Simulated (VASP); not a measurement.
# MoS2 (n.a) in VASP: single point with PBEsol

Aim: the single point of MoS2 (n.a) with PBEsol.

Program: VASP 6.6.1. These are calculated values, not measurements. Logs are shortened: lines on timing, memory, paths and dates and some standing lists are left out, and cuts for length are marked.

## Step 1: The cell of the first run

The cell holds a slab with vacuum, 3 atoms: a = 3.174 Å, b = 3.174 Å, c = 24.920 Å, α = 90.00°, β = 90.00°, γ = 120.00°.

## Step 2: Single point, PBEsol

Input file INCAR:

```
  PREC = Accurate
  ENCUT = 400
  EDIFF = 1E-6
  ISMEAR = 0
  SIGMA = 0.04
  LREAL = False
  LASPH = True
  NELM = 120
  ALGO = Normal
  ISIF = 2
  LWAVE = False
  LCHARG = False
  LDIPOL = True
  IDIPOL = 3
  DIPOL = 0.5 0.5 0.372
  GGA = PS
  NBANDS = 20
  GGA_COMPAT = False
  NELMDL = -8
```

Input file KPOINTS:

```
Automatic mesh
0
Gamma
  12 12 1
```

Input file POSCAR:

```
MoS2
1.0
    3.1738572799      0.0000000000      0.0000000000
   -1.5869286400      2.7486410324      0.0000000000
    0.0000000000      0.0000000000     24.9200000000
S Mo
2 1
Direct
    0.6666666667      0.3333333333      0.3096794667
    0.6666666667      0.3333333333      0.4338863575
    0.3333333333      0.6666666667      0.3717540838
```

Potentials or basis: VASP PAW PBE potentials, release 64 (S, Mo_sv).

Started as:

```bash
cat potpaw_PBE.64/S/POTCAR potpaw_PBE.64/Mo_sv/POTCAR > POTCAR
mpirun -np 1 vasp_std > vasp.out
```

OUTCAR:

```text
PREC = Accurate
   ENCUT = 400
   EDIFF = 1E-6
   ISMEAR = 0
   LREAL = False
   LASPH = True
   NELM = 120
   ISIF = 2
   GGA = PS
   NELMDL = -8

 ion  position               nearest neighbor table
   1  0.667  0.333  0.310-   3 2.40   3 2.40   3 2.40
   2  0.667  0.333  0.434-   3 2.40   3 2.40   3 2.40
   3  0.333  0.667  0.372-   1 2.40   1 2.40   1 2.40   2 2.40   2 2.40   2 2.40

  LATTYP: Found a hexagonal cell.
 ALAT       =     3.1738572799
 C/A-ratio  =     7.8516447976

  Lattice vectors:

 A1 = (   3.1738572799,   0.0000000000,   0.0000000000)
 A2 = (  -1.5869286400,   2.7486410324,   0.0000000000)
 A3 = (   0.0000000000,   0.0000000000,  24.9200000000)

Analysis of symmetry for initial positions (statically):
=====================================================================
 Subroutine PRICEL returns:
 Original cell was already a primitive cell.

 Routine SETGRP: Setting up the symmetry group for a
 hexagonal supercell.

 Subroutine GETGRP returns: Found  6 space group operations
 (whereof  6 operations were pure point group operations)
 out of a pool of 24 trial point group operations.

The static configuration has the point symmetry C_3v.

Analysis of symmetry for dynamics (positions and initial velocities):
=====================================================================
 Subroutine PRICEL returns:
 Original cell was already a primitive cell.

 Routine SETGRP: Setting up the symmetry group for a
 hexagonal supercell.

 Subroutine GETGRP returns: Found  6 space group operations
 (whereof  6 operations were pure point group operations)
 out of a pool of 24 trial point group operations.

The dynamic configuration has the point symmetry C_3v.

 Subroutine INISYM returns: Found  6 space group operations
 (whereof  6 operations are pure point group operations),
 and found     1 'primitive' translations

----------------------------------------------------------------------------------------

                                     Primitive cell

  volume of cell :     217.3970

  direct lattice vectors                    reciprocal lattice vectors
     3.173857280  0.000000000  0.000000000     0.315074029  0.181908075  0.000000000
    -1.586928640  2.748641032  0.000000000     0.000000000  0.363816151  0.000000000
     0.000000000  0.000000000 24.920000000     0.000000000  0.000000000  0.040128411

  length of vectors
     3.173857280  3.173857280 24.920000000     0.363816151  0.363816151  0.040128411

  position of ions in fractional coordinates (direct lattice)
     0.666666667  0.333333333  0.309679467
     0.666666667  0.333333333  0.433886358
     0.333333333  0.666666667  0.371754084

  ion indices of the primitive-cell ions
   primitive index   ion index
                 1           1
                 2           2
                 3           3

----------------------------------------------------------------------------------------

 KPOINTS: Automatic mesh

Automatic generation of k-mesh.
 Grid dimensions read from file:
 generate k-points for:   12   12    1

 Generating k-lattice:

  Cartesian coordinates                     Fractional coordinates (reciprocal lattice)
     0.026256169  0.015159006  0.000000000     0.083333333  0.000000000  0.000000000
     0.000000000  0.030318013  0.000000000     0.000000000  0.083333333  0.000000000
     0.000000000  0.000000000  0.040128411     0.000000000  0.000000000  1.000000000

  Length of vectors
     0.030318013  0.030318013  0.040128411

  Shift w.r.t. Gamma in fractional coordinates (k-lattice)
     0.000000000  0.000000000  0.000000000

 Subroutine IBZKPT returns following result:
 ===========================================

 Found     19 irreducible k-points:

 Following reciprocal coordinates:
            Coordinates               Weight
  0.000000  0.000000  0.000000      1.000000
  0.083333 -0.000000  0.000000      6.000000
  0.166667  0.000000  0.000000      6.000000
  0.250000  0.000000  0.000000      6.000000
  0.333333 -0.000000  0.000000      6.000000
  0.416667 -0.000000  0.000000      6.000000
[... 11 lines left out ...]
  0.333333  0.250000  0.000000     12.000000
  0.333333  0.333333  0.000000      2.000000
   k-points           NKPTS =     19   k-points in BZ     NKDIM =     19   number of bands    NBANDS=     20
   number of dos      NEDOS =    301   number of ions     NIONS =      3
   total plane-waves  NPLWV =  96768
   dimension x,y,z NGX =    24 NGY =   24 NGZ =  168
   dimension x,y,z NGXF=    48 NGYF=   48 NGZF=  336
   ions per type =               2   1
   NGX,Y,Z   is equivalent  to a cutoff of  12.57, 12.57, 11.21 a.u.
   NGXF,Y,Z  is equivalent  to a cutoff of  25.14, 25.14, 22.42 a.u.
 SYSTEM =  unknown system
   PREC   = accura    normal or accurate (medium, high low for compatibility)
   ISTART =      0    job   : 0-new  1-cont  2-samecut
   ICHARG =      2    charge: 1-file 2-atom 10-const
   ISPIN  =      1    spin polarized calculation?
   LNONCOLLINEAR =      F non collinear calculations
   LSORBIT =      F    spin-orbit coupling
   LASPH  =      T    aspherical Exc in radial PAW
   ENCUT  =  400.0 eV  29.40 Ry    5.42 a.u.   5.18  5.18 40.64*2*pi/ulx,y,z
   NELM   =    120;   NELMIN=  2; NELMDL= -8     # of ELM steps
   EDIFF  = 0.1E-05   stopping-criterion for ELM
   LREAL  =      F    real-space projection
   EDIFFG = 0.1E-04   stopping-criterion for IOM
   NSW    =      0    number of steps for IOM
   IBRION =     -1    ionic relax: 0-MD 1-quasi-New 2-CG
   NFREE  =      0    steps in history (QN), initial steepest desc. (CG)
   ISIF   =      2    stress and relaxation
   ISYM   =      2    0-nonsym 1-usesym 2-fastsym
   POTIM  = 0.5000    time-step for ionic-motion
   TEBEG  =    0.0;   TEEND  =   0.0 temperature during run
   PSTRESS=    0.0 pullay stress
   NELECT =      26.0000    total number of electrons
   NUPDOWN=      -1.0000    fix difference up-down
   EMIN   =  10.00;   EMAX   =-10.00  energy-range for DOS
   EFERMI =   0.00;   METHOD = LEGACY
   ISMEAR =     0;   SIGMA  =   0.04  broadening in eV -4-tet -1-fermi 0-gaus
   EFERMI_NEDOS =   21; number of points for ismear=-14 and -15
   IALGO  =     38    algorithm
   IMIX   =      4    mixing-type and parameters
     AMIX     =   0.40;   BMIX     =  1.00
     AMIX_MAG =   1.60;   BMIX_MAG =  1.00
  volume/ion in A,a.u.               =      72.47       489.02
  Fermi-wavevector in a.u.,A,eV,Ry     =   0.806581  1.524218  8.851588  0.650573
  Thomas-Fermi vector in A             =   1.915040
   LORBIT       =      0    0 simple, 1 ext, 2 COOP (PROOUT), +10 PAW based schemes
   GGA     = PS    functional components
   LHFCALC =     F    Hartree Fock is set to
   AEXX    =    0.0000 exact exchange contribution
   IVDW    =     0    specifies the selected vdW correction
   LEPSILON=     F    determine dielectric tensor
   LRPA    =     F    only Hartree local field effects (RPA)
 non-spin polarized calculation
 Gauss-broadening in eV      SIGMA  =   0.04
  energy-cutoff  :      400.00
  volume of cell :      217.40
 maximum number of plane-waves:      3981
 NGX is ok and might be reduce to    24
   NGX = 11   NGY = 11   NGZ = 81

 dipolmoment           0.000000      0.000000      0.000056 electrons x Angstroem

 number of electron      25.9999995 magnetization

 dipolmoment           0.000000      0.000000     -0.000056 electrons x Angstroem

 Free energy of the ion-electron system (eV)
  ---------------------------------------------------
  ext. energy  EPLUGINS =         0.00000000
  ---------------------------------------------------
  free energy    TOTEN  =       -23.41313868 eV

  energy without entropy =      -23.41313868  energy(sigma->0) =      -23.41313868

 E-fermi :  -2.5072     XC(G=0):  -3.0894

 val. band max:       -2.7984127541   @ k =   0.0000   0.0000   0.0000
 cond. band min:      -1.1712982123   @ k =   0.3333   0.3333   0.0000
 fundamental gap:      1.6271145418
 Fermi energy:        -2.5071843486

 k-point     1 :       0.0000    0.0000    0.0000
  band No.  band energies     occupation
      1     -63.5657      2.00000
      2     -37.7574      2.00000
      3     -37.5356      2.00000
      4     -37.5356      2.00000
      5     -16.9702      2.00000
      6     -15.5940      2.00000
[... 12 lines left out ...]
     19       2.8579      0.00000
     20       3.2423      0.00000

 k-point     2 :       0.0833   -0.0000    0.0000
  band No.  band energies     occupation
      1     -63.5630      2.00000
      2     -37.7521      2.00000
      3     -37.5624      2.00000
      4     -37.5416      2.00000
      5     -16.8649      2.00000
      6     -15.5523      2.00000
[... 12 lines left out ...]
     19       2.9942      0.00000
     20       3.4391      0.00000

 k-point     3 :       0.1667    0.0000    0.0000
  band No.  band energies     occupation
      1     -63.5558      2.00000
      2     -37.7376      2.00000
      3     -37.6354      2.00000
      4     -37.5582      2.00000
      5     -16.5656      2.00000
      6     -15.4340      2.00000
[... 12 lines left out ...]
     19       3.3923      0.00000
     20       3.8664      0.00000

 k-point     4 :       0.2500    0.0000    0.0000
  band No.  band energies     occupation
      1     -63.5459      2.00000
      2     -37.7340      2.00000
      3     -37.7179      2.00000
      4     -37.5810      2.00000
      5     -16.1228      2.00000
      6     -15.2602      2.00000
[... 314 lines left out ...]
 k-point    18 :       0.3333    0.2500    0.0000
  band No.  band energies     occupation
      1     -63.5223      2.00000
      2     -37.8596      2.00000
      3     -37.7392      2.00000
      4     -37.6709      2.00000
      5     -14.8516      2.00000
      6     -14.7345      2.00000
[... 12 lines left out ...]
     19       5.4129      0.00000
     20       6.5159      0.00000

 k-point    19 :       0.3333    0.3333    0.0000
  band No.  band energies     occupation
      1     -63.5210      2.00000
      2     -37.8309      2.00000
      3     -37.7842      2.00000
      4     -37.6682      2.00000
      5     -14.7712      2.00000
      6     -14.6932      2.00000
[... 12 lines left out ...]
     19       4.8160      0.00000
     20       6.8120      0.00000

------------------------ aborting loop because EDIFF is reached ----------------------------------------

 vacuum level on the upper side and lower side of the slab       (xc-potential included)        -0.011        -0.010

  FORCE on cell =-STRESS in cart. coord.  units (eV):
  Direction    XX          YY          ZZ          XY          YZ          ZX
  --------------------------------------------------------------------------------------
  -------------------------------------------------------------------------------------
  Total       -1.0640903     -1.0640903     -0.1351107      0.0000000      0.0000000     -0.0000000
  in kB       -7.8421587     -7.8421587     -0.9957422      0.0000000      0.0000000     -0.0000000
  external PRESSURE =      -5.5600199 kB  Pullay stress =       0.0000000 kB

 VOLUME and BASIS-vectors are now :
 -----------------------------------------------------------------------------
  energy-cutoff  :      400.00
  volume of cell :      217.40
      direct lattice vectors                 reciprocal lattice vectors
     3.173857280  0.000000000  0.000000000     0.315074029  0.181908075  0.000000000
    -1.586928640  2.748641032  0.000000000     0.000000000  0.363816151  0.000000000
     0.000000000  0.000000000 24.920000000     0.000000000  0.000000000  0.040128411

 POSITION                                       TOTAL-FORCE (eV/Angst)
 -----------------------------------------------------------------------------------
      1.58693      0.91621      7.71721         0.000000     -0.000000     -0.003357
      1.58693      0.91621     10.81245        -0.000000     -0.000000     -0.018567
     -0.00000      1.83243      9.26411        -0.000000      0.000000      0.021925
 -----------------------------------------------------------------------------------
    total drift:                                0.000000     -0.000000     -0.000588

  FREE ENERGIE OF THE ION-ELECTRON SYSTEM (eV)
  ---------------------------------------------------
  free  energy   TOTEN  =       -23.4131386787 eV

  energy  without entropy=      -23.4131386787  energy(sigma->0) =      -23.41313868

 vacuum level on the upper side and lower side of the slab         3.120         3.121
```

Wall time 87 s (1 thread of Intel Xeon 6975P-C, shared host); peak memory 0.29 GiB.

Results:

```yaml
Free_energy: -23.4131 eV
Largest_force: 0.022 eV/Å
Band_gap_on_the_k_mesh: 1.63 eV, indirect (least direct gap 1.69 eV)
```

Forces in eV/Å, atoms in the order of the input:
```
S    0.000  0.000 -0.003
S    0.000  0.000 -0.019
Mo   0.000  0.000  0.022
```

Caveat: the PAW data sets were made with another functional, which shifts forces and pressure a little.
